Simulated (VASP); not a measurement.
# MgSi: single point with PBE

Crystal: MgSi.

```
CELL_PARAMETERS angstrom
0.00000 2.75663 2.75663
2.75663 0.00000 2.75663
2.75663 2.75663 0.00000
ATOMIC_POSITIONS crystal
Mg 0.00000 0.00000 0.00000
Si 0.50000 0.50000 0.50000
```

```json
{
  "Program": "VASP 6.6.1",
  "Task": "single point",
  "Functional": "PBE",
  "Potentials or basis": "VASP PAW PBE potentials, release 64 (Mg, Si)",
  "Cutoff": "600 eV",
  "k mesh": "8 × 8 × 8",
  "Occupations": "gaussian, width 0.1 eV",
  "Spin": "no spin polarisation",
  "Dipole correction": "no",
  "Further INCAR settings": "ALGO = Normal; EDIFF = 1e-06; NBANDS = 10"
}
```

The pressure is -0.1 GPa and the band gap on the k mesh is zero (bands 3 and 4 overlap by 3.99 eV).

Levels at points of the mesh, in eV from the Fermi level:
```csv
k point,band 1,band 2,band 3,band 4,band 5,band 6
"(0.00, 0.00, 0.00)",-9.53,2.04,2.04,2.04,5.76,6.09
"(0.50, 0.00, 0.00)",-7.25,-4.49,1.25,1.25,4.42,4.87
"(0.50, 0.50, 0.00)",-6.48,-3.63,-0.52,-0.52,1.37,2.80
```

It took 16 s on 1 thread of Intel(R) Xeon(R) Processor (Emerald Rapids), with other jobs on the host, peak memory 0.18 GiB.
